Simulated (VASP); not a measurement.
Wanted: the native input for a VASP 6.6.1 run.

| Property | Result |
| --- | --- |
| Task | single point |
| Functional | LDA |
| Potentials or basis | VASP PAW LDA potentials, release 64 (Sn_d, Au) |
| Cutoff | 500 eV |
| k mesh | 12 × 12 × 8 |
| Occupations | gaussian, width 0.1 eV |
| Spin | no spin polarisation |
| Dipole correction | no |
| Further INCAR settings | ALGO = Normal; EDIFF = 1e-06; NBANDS = 33 |

The structure of SnAu lies in POSCAR:

```
SnAu
1.0
    4.3610265800      0.0000000000      0.0000000000
   -2.1805132900      3.7767598000      0.0000000000
    0.0000000000      0.0000000000      5.5940042400
Sn Au
2 2
Direct
    0.6666666700      0.3333333300      0.7500000000
    0.3333333300      0.6666666700      0.2500000000
    0.0000000000      0.0000000000      0.5000000000
    0.0000000000      0.0000000000      0.0000000000
```

One way to write it, as run:

INCAR

```
ALGO = Normal
EDIFF = 1E-6
ENCUT = 500
GGA = CA
GGA_COMPAT = False
ISIF = 2
ISMEAR = 0
LASPH = True
LCHARG = False
LREAL = False
LWAVE = False
NBANDS = 33
NELM = 120
PREC = Accurate
SIGMA = 0.1
```

KPOINTS

```
k-points
0
Gamma
  12 12 8
```

Potentials or basis: VASP PAW LDA potentials, release 64 (Sn_d, Au).

Launch:

```sh
$ cat potpaw_LDA.64/Sn_d/POTCAR potpaw_LDA.64/Au/POTCAR > POTCAR
$ mpirun -np 1 vasp_std > vasp.out
```

Results of the run:

| Item | Value |
| --- | --- |
| Pressure | -4.0 GPa |
| Band gap on the k mesh | zero (bands 25 and 26 overlap by 4.69 eV) |

Caveat: the cell stands under tension; spin-orbit coupling is left out, which moves the levels of the heavy elements.

Run time: 2.4 min on 1 thread of Intel(R) Xeon(R) Processor (Emerald Rapids) (shared host), peak memory 0.34 GiB.
